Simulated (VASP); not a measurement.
A run of VASP 6.6.1:

Contents of INCAR:

```
PREC = Accurate
ENCUT = 500
EDIFF = 1E-6
ISMEAR = 1
SIGMA = 0.1
LREAL = False
LASPH = True
NELM = 120
ALGO = Normal
ISIF = 2
LWAVE = False
LCHARG = True
GGA = PS
LELF = True
LVHAR = True
NBANDS = 28
GGA_COMPAT = False
```

Contents of KPOINTS:

```
Automatic mesh
0
Gamma
  6 6 6
```

File POSCAR:

```
AgPt3
1.0
    3.8338855327      0.0000000000      0.0000000000
    0.0000000000      3.8338855327      0.0000000000
    0.0000000000      0.0000000000      3.8338855327
Ag Pt
1 3
Direct
    0.0000000000      0.0000000000      0.0000000000
    0.0000000000      0.5000000000      0.5000000000
    0.5000000000      0.0000000000      0.5000000000
    0.5000000000      0.5000000000      0.0000000000
```

Potentials or basis: VASP PAW PBE potentials, release 64 (Ag, Pt).

The run is started by

```sh
$ cat potpaw_PBE.64/Ag/POTCAR potpaw_PBE.64/Pt/POTCAR > POTCAR
$ mpirun -np 1 vasp_std > vasp.out
```

Hardware: 1 thread of Intel Xeon 8481C, on a shared host.

How long does it take, and how much memory?

It took 35 s on 1 thread of Intel Xeon 8481C, on a shared host, peak memory 0.17 GiB. Counts: scf iterations 12, k points 20.
